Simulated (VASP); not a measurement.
Runs of VASP 6.6.1 on Bi2Te3. The structure is that of space group R3m (No. 160), or close to it. The cells are those of the table. 

| cell | gap on the mesh (eV) | pressure (GPa) | largest force (eV/Å) |
| --- | --- | --- | --- |
| a = 10.275 Å, angles 25.1°, 5 atoms | none | 0.6 | 1.13 |
| a = 10.059 Å, angles 24.8°, 5 atoms | none | (a) | 1.42 |
| a = 10.302 Å, angles 24.8°, 5 atoms | none | 1.1 | 1.18 |
| a = 10.199 Å, angles 24.8°, 5 atoms | none | 2.8 | 1.27 |

Alike in all rows: task single point; level PBE; potentials or basis VASP PAW PBE potentials, release 64 (Bi_d, Te); no spin polarisation; k mesh 8 × 8 × 8; cutoff (eV) 520; smearing fermi-dirac 0.08 eV.

Q: Estimate the missing entries.

A: (a) 5.4.

Caveats: spin-orbit coupling is left out, which moves the levels of the heavy elements; forces of over 1 eV/Å act on the atoms, so gaps and moduli don't describe the material at rest; the cell stands under pressure (at least some runs).

A k mesh can miss the band edges, and the runs leave out spin-orbit coupling on Bi, Te.

A gap of «none» marks levels without a gap at the run's occupations.

Time and hardware: 4 timed runs behind this (PBE single point; inputs of 5 atoms) took 15 to 52 min of wall time each, on one MPI rank of various AMD EPYC and Intel Xeon processors. Launch command: `mpirun -np 1 vasp_std > vasp.out`. The hosts were shared with other jobs.
